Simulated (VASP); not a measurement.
Write the native input for VASP 6.6.1 that does the following.

```
Task                   : relaxation of the atoms
Functional             : PBEsol
Potentials or basis    : VASP PAW PBE potentials, release 64 (Ag, Br)
Cutoff                 : 450 eV
k mesh                 : 6 × 6 × 6
Occupations            : fermi-dirac, width 0.01 eV
Spin                   : non-collinear spin, zero start, spin-orbit coupling
Starting moments       : [[0.0, 0.0, 0.0], [0.0, 0.0, 0.0]] μB
Dipole correction      : no
Further INCAR settings : ALGO = Normal; EDIFF = 1e-07; IBRION = 2; EDIFFG = -0.002; NSW = 50
```

The structure of AgBr lies in POSCAR:

```
AgBr
1.0
    0.0141884475      2.8447837242      2.8447837242
    2.8447837242      0.0141884475      2.8447837242
    2.8447837242      2.8447837242      0.0141884475
Ag Br
1 1
Direct
    0.0000000000      0.0000000000      0.0000000000
    0.5000000000      0.5000000000      0.5000000000
```

This cell differs from its parent crystal: equal xy, yz and zx engineering shears of +0.5 %.

The input as run:

INCAR

```
PREC = Accurate
ENCUT = 450
EDIFF = 1E-7
ISMEAR = -1
SIGMA = 0.01
LREAL = False
LASPH = True
NELM = 200
ALGO = Normal
ISIF = 2
LWAVE = False
LCHARG = False
MAGMOM = 0 0 0 0 0 0
LORBIT = 11
LSORBIT = True
GGA_COMPAT = False
LORBMOM = True
LMAXMIX = 4
GGA = PS
IBRION = 2
NSW = 50
EDIFFG = -0.002
NELMIN = 4
```

KPOINTS

```
Automatic mesh
0
Gamma
  6 6 6
```

Potentials or basis: VASP PAW PBE potentials, release 64 (Ag, Br).

Command:

```sh
$ cat potpaw_PBE.64/Ag/POTCAR potpaw_PBE.64/Br/POTCAR > POTCAR
$ mpirun -np 1 vasp_ncl > vasp.out
```

It gave:

- Pressure after relaxing: 0.0 GPa
- Net moment: 0.00 μB per cell
- Valence electrons inside the program's atomic spheres: Ag 9.75; Br 4.81

Caveat: the cell differs from its parent crystal (equal xy, yz and zx engineering shears of +0.5 %); the PAW data sets were made with another functional, which shifts forces and pressure a little.

Wall time 32 s on 1 thread of Intel(R) Xeon(R) 6975P-C (Granite Rapids), on a shared host, peak memory 0.27 GiB.
